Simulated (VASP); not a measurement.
# AlSn in VASP: notebook

AlSn is run at these levels: PBEsol, PBE+D4, r2SCAN, PBE; tasks: single point.

Program: VASP 6.6.1. These are calculated values, not measurements. Logs are shortened: lines on timing, memory, paths and dates and some standing lists are left out, and cuts for length are marked.

### 1 The cell of the first run

It takes space group P-6m2 (No. 187, hexagonal). Conventional cell: a = 4.198 Å, b = 4.198 Å, c = 3.307 Å, α = 90.00°, β = 90.00°, γ = 120.00°. Al (site symmetry -6m2) has 6 Sn at 2.93 Å and 2 Al at 3.31 Å within 3.9 Å. Sn (site symmetry -6m2) has 6 Al at 2.93 Å and 2 Sn at 3.31 Å within 3.9 Å.

### 2 Single point, PBEsol

Contents of INCAR:

```
SYSTEM = AlSn
  PREC = Accurate
  ENCUT = 520
  EDIFF = 1E-6
  ISMEAR = 0
  SIGMA = 0.1
  LREAL = .FALSE.
  LASPH = .TRUE.
  NELM = 60
  ALGO = Normal
  ISIF = 2
  LWAVE = .FALSE.
  LCHARG = .TRUE.
  GGA = PS
  LELF = .TRUE.
  LVHAR = .TRUE.
  NBANDS = 16
```

Contents of KPOINTS:

```
regular mesh
0
G
  3 3 3
  0 0 0
```

Contents of POSCAR:

```
AlSn
1.0
    4.1981056157      0.0000000000      0.0000000000
   -2.0990528078      3.6356661109      0.0000000000
    0.0000000000      0.0000000000      3.3068470000
Al Sn
1 1
Direct
    0.0000000000      0.0000000000      0.0000000000
    0.3333333333      0.6666666667      0.5000000000
```

Potentials or basis: VASP PAW PBE potentials, release 64 (Al, Sn_d).

Launch:

```
$ cat potpaw_PBE.64/Al/POTCAR potpaw_PBE.64/Sn_d/POTCAR > POTCAR
$ mpirun -np 1 vasp_std > vasp.out
```

OUTCAR:

```text
SYSTEM = AlSn
   PREC = Accurate
   ENCUT = 520
   EDIFF = 1E-6
   ISMEAR = 0
   LREAL = .FALSE.
   LASPH = .TRUE.
   NELM = 60
   ISIF = 2
   GGA = PS

 ion  position               nearest neighbor table
   1  0.000  0.000  0.000-   2 2.93   2 2.93   2 2.93   2 2.93   2 2.93   2 2.93
   2  0.333  0.667  0.500-   1 2.93   1 2.93   1 2.93   1 2.93   1 2.93   1 2.93

  LATTYP: Found a hexagonal cell.
 ALAT       =     4.1981056157
 C/A-ratio  =     0.7876998110

  Lattice vectors:

 A1 = (   4.1981056157,   0.0000000000,   0.0000000000)
 A2 = (  -2.0990528078,   3.6356661109,   0.0000000000)
 A3 = (   0.0000000000,   0.0000000000,   3.3068470000)

Analysis of symmetry for initial positions (statically):
=====================================================================
 Subroutine PRICEL returns:
 Original cell was already a primitive cell.

 Routine SETGRP: Setting up the symmetry group for a
 hexagonal supercell.

 Subroutine GETGRP returns: Found 12 space group operations
 (whereof 12 operations were pure point group operations)
 out of a pool of 24 trial point group operations.

The static configuration has the point symmetry D_3h.

Analysis of symmetry for dynamics (positions and initial velocities):
=====================================================================
 Subroutine PRICEL returns:
 Original cell was already a primitive cell.

 Routine SETGRP: Setting up the symmetry group for a
 hexagonal supercell.

 Subroutine GETGRP returns: Found 12 space group operations
 (whereof 12 operations were pure point group operations)
 out of a pool of 24 trial point group operations.

The dynamic configuration has the point symmetry D_3h.

 Subroutine INISYM returns: Found 12 space group operations
 (whereof 12 operations are pure point group operations),
 and found     1 'primitive' translations

----------------------------------------------------------------------------------------

                                     Primitive cell

  volume of cell :      50.4721

  direct lattice vectors                    reciprocal lattice vectors
     4.198105616  0.000000000  0.000000000     0.238202678  0.137526380  0.000000000
    -2.099052808  3.635666111  0.000000000     0.000000000  0.275052760  0.000000000
     0.000000000  0.000000000  3.306847000     0.000000000  0.000000000  0.302402863

  length of vectors
     4.198105616  4.198105616  3.306847000     0.275052760  0.275052760  0.302402863

  position of ions in fractional coordinates (direct lattice)
     0.000000000  0.000000000  0.000000000
     0.333333333  0.666666667  0.500000000

  ion indices of the primitive-cell ions
   primitive index   ion index
                 1           1
                 2           2

----------------------------------------------------------------------------------------

 KPOINTS: regular mesh

Automatic generation of k-mesh.
 Grid dimensions read from file:
 generate k-points for:    3    3    3

 Generating k-lattice:

  Cartesian coordinates                     Fractional coordinates (reciprocal lattice)
     0.079400893  0.045842127  0.000000000     0.333333333  0.000000000  0.000000000
     0.000000000  0.091684253  0.000000000     0.000000000  0.333333333  0.000000000
     0.000000000  0.000000000  0.100800954     0.000000000  0.000000000  0.333333333

  Length of vectors
     0.091684253  0.091684253  0.100800954

  Shift w.r.t. Gamma in fractional coordinates (k-lattice)
     0.000000000  0.000000000  0.000000000

 Subroutine IBZKPT returns following result:
 ===========================================

 Found      6 irreducible k-points:

 Following reciprocal coordinates:
            Coordinates               Weight
  0.000000  0.000000  0.000000      1.000000
  0.333333 -0.000000  0.000000      6.000000
  0.333333  0.333333  0.000000      2.000000
  0.000000  0.000000  0.333333      2.000000
  0.333333 -0.000000  0.333333     12.000000
  0.333333  0.333333  0.333333      4.000000
   k-points           NKPTS =      6   k-points in BZ     NKDIM =      6   number of bands    NBANDS=     16
   number of dos      NEDOS =    301   number of ions     NIONS =      2
   total plane-waves  NPLWV =  28672
   dimension x,y,z NGX =    32 NGY =   32 NGZ =   28
   dimension x,y,z NGXF=    64 NGYF=   64 NGZF=   56
   ions per type =               1   1
   NGX,Y,Z   is equivalent  to a cutoff of  12.67, 12.67, 14.08 a.u.
   NGXF,Y,Z  is equivalent  to a cutoff of  25.34, 25.34, 28.15 a.u.
 SYSTEM =  AlSn
   PREC   = accura    normal or accurate (medium, high low for compatibility)
   ISTART =      0    job   : 0-new  1-cont  2-samecut
   ICHARG =      2    charge: 1-file 2-atom 10-const
   ISPIN  =      1    spin polarized calculation?
   LNONCOLLINEAR =      F non collinear calculations
   LSORBIT =      F    spin-orbit coupling
   LASPH  =      T    aspherical Exc in radial PAW
   ENCUT  =  520.0 eV  38.22 Ry    6.18 a.u.   7.81  7.81  6.15*2*pi/ulx,y,z
   NELM   =     60;   NELMIN=  2; NELMDL= -5     # of ELM steps
   EDIFF  = 0.1E-05   stopping-criterion for ELM
   LREAL  =      F    real-space projection
   EDIFFG = 0.1E-04   stopping-criterion for IOM
   NSW    =      0    number of steps for IOM
   IBRION =     -1    ionic relax: 0-MD 1-quasi-New 2-CG
   NFREE  =      0    steps in history (QN), initial steepest desc. (CG)
   ISIF   =      2    stress and relaxation
   ISYM   =      2    0-nonsym 1-usesym 2-fastsym
   POTIM  = 0.5000    time-step for ionic-motion
   TEBEG  =    0.0;   TEEND  =   0.0 temperature during run
   PSTRESS=    0.0 pullay stress
   NELECT =      17.0000    total number of electrons
   NUPDOWN=      -1.0000    fix difference up-down
   EMIN   =  10.00;   EMAX   =-10.00  energy-range for DOS
   EFERMI =   0.00;   METHOD = LEGACY
   ISMEAR =     0;   SIGMA  =   0.10  broadening in eV -4-tet -1-fermi 0-gaus
   EFERMI_NEDOS =   21; number of points for ismear=-14 and -15
   IALGO  =     38    algorithm
   IMIX   =      4    mixing-type and parameters
     AMIX     =   0.40;   BMIX     =  1.00
     AMIX_MAG =   1.60;   BMIX_MAG =  1.00
  volume/ion in A,a.u.               =      25.24       170.30
  Fermi-wavevector in a.u.,A,eV,Ry     =   1.139044  2.152482 17.652500  1.297422
  Thomas-Fermi vector in A             =   2.275748
   LORBIT       =      0    0 simple, 1 ext, 2 COOP (PROOUT), +10 PAW based schemes
   GGA     = PS    functional components
   LHFCALC =     F    Hartree Fock is set to
   AEXX    =    0.0000 exact exchange contribution
   IVDW    =     0    specifies the selected vdW correction
   LEPSILON=     F    determine dielectric tensor
   LRPA    =     F    only Hartree local field effects (RPA)
 non-spin polarized calculation
 Gauss-broadening in eV      SIGMA  =   0.10
  energy-cutoff  :      520.00
  volume of cell :       50.47
 maximum number of plane-waves:      1374
 NGX is ok and might be reduce to    32
   NGX = 15   NGY = 15   NGZ = 13

 number of electron      16.9999999 magnetization

 Free energy of the ion-electron system (eV)
  ---------------------------------------------------
  ext. energy  EPLUGINS =         0.00000000
  ---------------------------------------------------
  free energy    TOTEN  =        -7.76841531 eV

  energy without entropy =       -7.74457640  energy(sigma->0) =       -7.75649586

 E-fermi :   6.3967     XC(G=0):  -9.6627

 val. band max:        6.3741316601   @ k =   0.3333  -0.0000   0.3333
 cond. band min:       7.0329995402   @ k =   0.0000   0.0000   0.0000
 fundamental gap:      0.6588678800
 Fermi energy:         6.3966668283

 k-point     1 :       0.0000    0.0000    0.0000
  band No.  band energies     occupation
      1     -14.8888      2.00000
      2     -14.7720      2.00000
      3     -14.7720      2.00000
      4     -14.7576      2.00000
      5     -14.7576      2.00000
      6      -4.1162      2.00000
[... 8 lines left out ...]
     15      17.8932      0.00000
     16      19.1489      0.00000

 k-point     2 :       0.3333   -0.0000    0.0000
  band No.  band energies     occupation
      1     -14.8826      2.00000
      2     -14.7738      2.00000
      3     -14.7625      2.00000
      4     -14.7590      2.00000
      5     -14.7568      2.00000
      6      -3.0255      2.00000
[... 8 lines left out ...]
     15      15.8942      0.00000
     16      18.1758      0.00000

 k-point     3 :       0.3333    0.3333    0.0000
  band No.  band energies     occupation
      1     -14.8791      2.00000
      2     -14.7653      2.00000
      3     -14.7626      2.00000
      4     -14.7620      2.00000
      5     -14.7591      2.00000
      6      -1.8644      2.00000
[... 8 lines left out ...]
     15      15.3078      0.00000
     16      15.5104      0.00000

 k-point     4 :       0.0000    0.0000    0.3333
  band No.  band energies     occupation
      1     -14.8068      2.00000
      2     -14.8068      2.00000
      3     -14.7658      2.00000
      4     -14.7658      2.00000
      5     -14.7544      2.00000
      6      -2.5662      2.00000
[... 8 lines left out ...]
     15      13.2014      0.00000
     16      14.1805      0.00000

 k-point     5 :       0.3333   -0.0000    0.3333
  band No.  band energies     occupation
      1     -14.8158      2.00000
      2     -14.8089      2.00000
      3     -14.7688      2.00000
      4     -14.7515      2.00000
      5     -14.7444      2.00000
      6      -1.4867      2.00000
[... 8 lines left out ...]
     15      15.1472      0.00000
     16      18.7225      0.00000

 k-point     6 :       0.3333    0.3333    0.3333
  band No.  band energies     occupation
      1     -14.8163      2.00000
      2     -14.8139      2.00000
      3     -14.7585      2.00000
      4     -14.7536      2.00000
      5     -14.7421      2.00000
      6      -0.3547      2.00000
[... 8 lines left out ...]
     15      17.9369      0.00000
     16      18.1888      0.00000

------------------------ aborting loop because EDIFF is reached ----------------------------------------

  FORCE on cell =-STRESS in cart. coord.  units (eV):
  Direction    XX          YY          ZZ          XY          YZ          ZX
  --------------------------------------------------------------------------------------
  -------------------------------------------------------------------------------------
  Total       -1.0033927     -1.0033927      0.1904219     -0.0000000      0.0000000      0.0000000
  in kB      -31.8515124    -31.8515124      6.0447170     -0.0000000      0.0000000      0.0000000
  external PRESSURE =     -19.2194360 kB  Pullay stress =       0.0000000 kB

 VOLUME and BASIS-vectors are now :
 -----------------------------------------------------------------------------
  energy-cutoff  :      520.00
  volume of cell :       50.47
      direct lattice vectors                 reciprocal lattice vectors
     4.198105616  0.000000000  0.000000000     0.238202678  0.137526380  0.000000000
    -2.099052808  3.635666111  0.000000000     0.000000000  0.275052760  0.000000000
     0.000000000  0.000000000  3.306847000     0.000000000  0.000000000  0.302402863

 POSITION                                       TOTAL-FORCE (eV/Angst)
 -----------------------------------------------------------------------------------
      0.00000      0.00000      0.00000         0.000000     -0.000000      0.000000
     -0.00000      2.42378      1.65342        -0.000000      0.000000      0.000000
 -----------------------------------------------------------------------------------
    total drift:                                0.000000     -0.000000     -0.000000

  FREE ENERGIE OF THE ION-ELECTRON SYSTEM (eV)
  ---------------------------------------------------
  free  energy   TOTEN  =        -7.7684153140 eV

  energy  without entropy=       -7.7445764008  energy(sigma->0) =       -7.75649586
```

Run time: 5.2 s. Hardware: 1 thread of Intel Xeon 6975P-C, shared host; peak memory 0.17 GiB.

Results:

* Free energy: -7.7684 eV
* Pressure: -1.9 GPa

Caveat: the k points lie up to 0.63 Å⁻¹ apart; the PAW data sets were made with another functional, which shifts forces and pressure a little; spin-orbit coupling is left out, which moves the levels of the heavy elements.

[end of part 1 of 3]
